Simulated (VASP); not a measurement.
# HfH2 (Cmmm) in VASP: single point with PBE

Aim: the single point of HfH2 with PBE.

All numbers are computed with VASP 6.6.1; they aren't measurements. Logs are shortened: lines on timing, memory, paths and dates and some standing lists are left out, and cuts for length are marked.

### 1 The cell of the first run

It takes space group Cmmm (No. 65, orthorhombic). Conventional cell: a = 3.610 Å, b = 6.157 Å, c = 2.906 Å, α = 90.00°, β = 90.00°, γ = 90.00°. Within 2.4 Å of Hf (site symmetry mmm) lie 4 H at 1.78 Å. H (site symmetry 2/m) has 2 Hf at 1.78 Å and 2 H at 1.81 Å within 2.4 Å.

### 2 Single point, PBE

Input file INCAR:

```
SYSTEM = HfH2
ALGO = Normal
EDIFF = 1E-6
ENCUT = 520
GGA = PE
ISIF = 2
ISMEAR = 0
LASPH = .TRUE.
LCHARG = .TRUE.
LELF = .TRUE.
LREAL = .FALSE.
LVHAR = .TRUE.
LWAVE = .FALSE.
NBANDS = 13
NELM = 80
PREC = Accurate
SIGMA = 0.1
```

Input file KPOINTS:

```
k-points
0
G
  6 6 6
  0 0 0
```

Input file POSCAR:

```
HfH2
1.0
    1.8050697600     -3.0786137800      0.0000000000
    1.8050697600      3.0786137800      0.0000000000
    0.0000000000      0.0000000000      2.9063219200
Hf H
1 2
Direct
    0.0000000000      0.0000000000      0.0000000000
    0.0000000000      0.5000000000      0.0000000000
    0.5000000000      0.0000000000      0.0000000000
```

Potentials or basis: VASP PAW PBE potentials, release 64 (Hf_pv, H).

Run with:

```bash
$ cat potpaw_PBE.64/Hf_pv/POTCAR potpaw_PBE.64/H/POTCAR > POTCAR
$ mpirun -np 1 vasp_std > vasp.out
```

OUTCAR:

```text
SYSTEM = HfH2
   EDIFF = 1E-6
   ENCUT = 520
   GGA = PE
   ISIF = 2
   ISMEAR = 0
   LASPH = .TRUE.
   LREAL = .FALSE.
   NELM = 80
   PREC = Accurate

 ion  position               nearest neighbor table
   1  0.000  0.000  0.000-   2 1.78   3 1.78   2 1.78   3 1.78
   2  0.000  0.500  0.000-   1 1.78   1 1.78
   3  0.500  0.000  0.000-   1 1.78   1 1.78

  LATTYP: Found a base centered orthorhombic cell.
 ALAT       =     3.6101395200
 B/A-ratio  =     1.7055372863
 C/A-ratio  =     0.8050442106

  Lattice vectors:

 A1 = (   1.8050697600,  -3.0786137800,   0.0000000000)
 A2 = (   1.8050697600,   3.0786137800,   0.0000000000)
 A3 = (   0.0000000000,   0.0000000000,   2.9063219200)

Analysis of symmetry for initial positions (statically):
=====================================================================
 Subroutine PRICEL returns:
 Original cell was already a primitive cell.

 Routine SETGRP: Setting up the symmetry group for a
 base centered orthorhombic supercell.

 Subroutine GETGRP returns: Found  8 space group operations
 (whereof  8 operations were pure point group operations)
 out of a pool of  8 trial point group operations.

The static configuration has the point symmetry D_2h.

Analysis of symmetry for dynamics (positions and initial velocities):
=====================================================================
 Subroutine PRICEL returns:
 Original cell was already a primitive cell.

 Routine SETGRP: Setting up the symmetry group for a
 base centered orthorhombic supercell.

 Subroutine GETGRP returns: Found  8 space group operations
 (whereof  8 operations were pure point group operations)
 out of a pool of  8 trial point group operations.

The dynamic configuration has the point symmetry D_2h.

 Subroutine INISYM returns: Found  8 space group operations
 (whereof  8 operations are pure point group operations),
 and found     1 'primitive' translations

----------------------------------------------------------------------------------------

                                     Primitive cell

  volume of cell :      32.3015

  direct lattice vectors                    reciprocal lattice vectors
     1.805069760 -3.078613780  0.000000000     0.276997605 -0.162410759  0.000000000
     1.805069760  3.078613780  0.000000000     0.276997605  0.162410759  0.000000000
     0.000000000  0.000000000  2.906321920     0.000000000  0.000000000  0.344077507

  length of vectors
     3.568772849  3.568772849  2.906321920     0.321099560  0.321099560  0.344077507

  position of ions in fractional coordinates (direct lattice)
     0.000000000  0.000000000  0.000000000
     0.000000000  0.500000000  0.000000000
     0.500000000  0.000000000  0.000000000

  ion indices of the primitive-cell ions
   primitive index   ion index
                 1           1
                 2           2
                 3           3

----------------------------------------------------------------------------------------

 KPOINTS: k-points

Automatic generation of k-mesh.
 Grid dimensions read from file:
 generate k-points for:    6    6    6

 Generating k-lattice:

  Cartesian coordinates                     Fractional coordinates (reciprocal lattice)
     0.046166267 -0.027068460  0.000000000     0.166666667 -0.000000000  0.000000000
     0.046166267  0.027068460  0.000000000    -0.000000000  0.166666667  0.000000000
     0.000000000  0.000000000  0.057346251     0.000000000  0.000000000  0.166666667

  Length of vectors
     0.053516593  0.053516593  0.057346251

  Shift w.r.t. Gamma in fractional coordinates (k-lattice)
     0.000000000  0.000000000  0.000000000

 Subroutine IBZKPT returns following result:
 ===========================================

 Found     52 irreducible k-points:

 Following reciprocal coordinates:
            Coordinates               Weight
  0.000000  0.000000  0.000000      1.000000
  0.166667  0.000000  0.000000      4.000000
  0.333333  0.000000  0.000000      4.000000
  0.500000  0.000000  0.000000      2.000000
  0.166667  0.166667  0.000000      2.000000
  0.333333  0.166667  0.000000      4.000000
[... 16 lines left out ...]
  0.333333  0.333333  0.166667      4.000000
  0.500000  0.333333  0.166667      8.000000
 [... further k-points ...]
   k-points           NKPTS =     52   k-points in BZ     NKDIM =     52   number of bands    NBANDS=     13
   number of dos      NEDOS =    301   number of ions     NIONS =      3
   total plane-waves  NPLWV =  18816
   dimension x,y,z NGX =    28 NGY =   28 NGZ =   24
   dimension x,y,z NGXF=    56 NGYF=   56 NGZF=   48
   ions per type =               1   2
   NGX,Y,Z   is equivalent  to a cutoff of  13.04, 13.04, 13.73 a.u.
   NGXF,Y,Z  is equivalent  to a cutoff of  26.09, 26.09, 27.46 a.u.
 SYSTEM =  HfH2
   PREC   = accura    normal or accurate (medium, high low for compatibility)
   ISTART =      0    job   : 0-new  1-cont  2-samecut
   ICHARG =      2    charge: 1-file 2-atom 10-const
   ISPIN  =      1    spin polarized calculation?
   LNONCOLLINEAR =      F non collinear calculations
   LSORBIT =      F    spin-orbit coupling
   LASPH  =      T    aspherical Exc in radial PAW
   ENCUT  =  520.0 eV  38.22 Ry    6.18 a.u.   6.64  6.64  5.40*2*pi/ulx,y,z
   NELM   =     80;   NELMIN=  2; NELMDL= -5     # of ELM steps
   EDIFF  = 0.1E-05   stopping-criterion for ELM
   LREAL  =      F    real-space projection
   EDIFFG = 0.1E-04   stopping-criterion for IOM
   NSW    =      0    number of steps for IOM
   IBRION =     -1    ionic relax: 0-MD 1-quasi-New 2-CG
   NFREE  =      0    steps in history (QN), initial steepest desc. (CG)
   ISIF   =      2    stress and relaxation
   ISYM   =      2    0-nonsym 1-usesym 2-fastsym
   POTIM  = 0.5000    time-step for ionic-motion
   TEBEG  =    0.0;   TEEND  =   0.0 temperature during run
   PSTRESS=    0.0 pullay stress
   NELECT =      12.0000    total number of electrons
   NUPDOWN=      -1.0000    fix difference up-down
   EMIN   =  10.00;   EMAX   =-10.00  energy-range for DOS
   EFERMI =   0.00;   METHOD = LEGACY
   ISMEAR =     0;   SIGMA  =   0.10  broadening in eV -4-tet -1-fermi 0-gaus
   EFERMI_NEDOS =   21; number of points for ismear=-14 and -15
   IALGO  =     38    algorithm
   IMIX   =      4    mixing-type and parameters
     AMIX     =   0.40;   BMIX     =  1.00
     AMIX_MAG =   1.60;   BMIX_MAG =  1.00
  volume/ion in A,a.u.               =      10.77        72.66
  Fermi-wavevector in a.u.,A,eV,Ry     =   1.176868  2.223957 18.844305  1.385017
  Thomas-Fermi vector in A             =   2.313224
   LORBIT       =      0    0 simple, 1 ext, 2 COOP (PROOUT), +10 PAW based schemes
   GGA     = PE    functional components
   LHFCALC =     F    Hartree Fock is set to
   AEXX    =    0.0000 exact exchange contribution
   IVDW    =     0    specifies the selected vdW correction
   LEPSILON=     F    determine dielectric tensor
   LRPA    =     F    only Hartree local field effects (RPA)
 non-spin polarized calculation
 Gauss-broadening in eV      SIGMA  =   0.10
  energy-cutoff  :      520.00
  volume of cell :       32.30
 maximum number of plane-waves:       899
 NGX is ok and might be reduce to    28
   NGX = 13   NGY = 13   NGZ = 11

 number of electron      12.0000001 magnetization

 Free energy of the ion-electron system (eV)
  ---------------------------------------------------
  ext. energy  EPLUGINS =         0.00000000
  ---------------------------------------------------
  free energy    TOTEN  =       -15.15339868 eV

  energy without entropy =      -15.14876890  energy(sigma->0) =      -15.15108379

 E-fermi :   2.7813     XC(G=0): -10.2669

 val. band max:        2.7583992854   @ k =   0.5000   0.1667   0.3333
 cond. band min:       2.8092603934   @ k =  -0.3333   0.3333   0.1667
 fundamental gap:      0.0508611080
 Fermi energy:         2.7813129785

 k-point     1 :       0.0000    0.0000    0.0000
  band No.  band energies     occupation
      1     -27.6414      2.00000
      2     -27.4056      2.00000
      3     -27.0335      2.00000
      4      -6.3156      2.00000
      5      -0.9270      2.00000
      6       0.7112      2.00000
      7       3.5728      0.00000
      8       8.3558      0.00000
      9       8.5092      0.00000
     10      10.9095      0.00000
     11      14.6491      0.00000
     12      14.8504      0.00000
     13      15.0054      0.00000

 k-point     2 :       0.1667    0.0000    0.0000
  band No.  band energies     occupation
      1     -27.6868      2.00000
      2     -27.4433      2.00000
      3     -27.0295      2.00000
      4      -5.7705      2.00000
      5      -1.0893      2.00000
      6       0.8847      2.00000
      7       3.8336      0.00000
      8       7.9092      0.00000
      9       8.3854      0.00000
     10      11.8914      0.00000
     11      12.4514      0.00000
     12      13.3627      0.00000
     13      16.0624      0.00000

 k-point     3 :       0.3333    0.0000    0.0000
  band No.  band energies     occupation
      1     -27.7921      2.00000
      2     -27.5008      2.00000
      3     -27.0217      2.00000
      4      -4.5841      2.00000
      5      -1.2359      2.00000
      6       1.2312      2.00000
      7       4.9973      0.00000
      8       7.1694      0.00000
      9       8.2210      0.00000
     10       8.6616      0.00000
     11      10.3344      0.00000
     12      14.8657      0.00000
     13      15.2597      0.00000
[... 305 lines left out ...]
 k-point    23 :       0.3333    0.3333    0.1667
  band No.  band energies     occupation
      1     -27.7753      2.00000
      2     -27.6320      2.00000
      3     -27.2495      2.00000
      4      -2.1502      2.00000
      5      -0.8387      2.00000
      6       2.3676      2.00000
      7       4.0976      0.00000
      8       5.2891      0.00000
      9       5.7631      0.00000
     10       8.5069      0.00000
     11       9.3992      0.00000
     12      14.5352      0.00000
     13      14.9515      0.00000

 k-point    24 :       0.5000    0.3333    0.1667
  band No.  band energies     occupation
      1     -27.7410      2.00000
      2     -27.6702      2.00000
      3     -27.2510      2.00000
      4      -2.4836      2.00000
      5       0.6875      2.00000
      6       2.2051      2.00000
      7       3.5027      0.00000
      8       5.1408      0.00000
      9       6.1230      0.00000
     10       6.8378      0.00000
     11       9.6056      0.00000
     12      14.5346      0.00000
     13      15.1288      0.00000

 [... further k-points ...]
[... 5 lines left out ...]
  --------------------------------------------------------------------------------------
  -------------------------------------------------------------------------------------
  Total        2.4830632      4.1998375      3.2070515      0.0000000      0.0000000      0.0000000
  in kB      123.1616362    208.3148162    159.0719509      0.0000000      0.0000000      0.0000000
  external PRESSURE =     163.5161344 kB  Pullay stress =       0.0000000 kB

 VOLUME and BASIS-vectors are now :
 -----------------------------------------------------------------------------
  energy-cutoff  :      520.00
  volume of cell :       32.30
      direct lattice vectors                 reciprocal lattice vectors
     1.805069760 -3.078613780  0.000000000     0.276997605 -0.162410759  0.000000000
     1.805069760  3.078613780  0.000000000     0.276997605  0.162410759  0.000000000
     0.000000000  0.000000000  2.906321920     0.000000000  0.000000000  0.344077507

 POSITION                                       TOTAL-FORCE (eV/Angst)
 -----------------------------------------------------------------------------------
      0.00000      0.00000      0.00000         0.000000     -0.000000      0.000000
      0.90253      1.53931      0.00000         0.000000      0.000000      0.000000
      0.90253     -1.53931      0.00000        -0.000000      0.000000      0.000000
 -----------------------------------------------------------------------------------
    total drift:                               -0.000000      0.000000     -0.000000

  FREE ENERGIE OF THE ION-ELECTRON SYSTEM (eV)
  ---------------------------------------------------
  free  energy   TOTEN  =       -15.1533986820 eV

  energy  without entropy=      -15.1487688954  energy(sigma->0) =      -15.15108379
```

Wall time 11 s (1 thread of Intel Xeon Platinum 8488C (Sapphire Rapids), shared host); peak memory 0.16 GiB.

Results:

```
Free energy            : -15.1534 eV
Pressure               : 16.4 GPa
Band gap on the k mesh : zero (band 6 reaches 2.94 eV, above the bottom of band 7 at 1.94 eV)
```

Caveat: the k points lie up to 0.36 Å⁻¹ apart; spin-orbit coupling is left out, which moves the levels of the heavy elements.
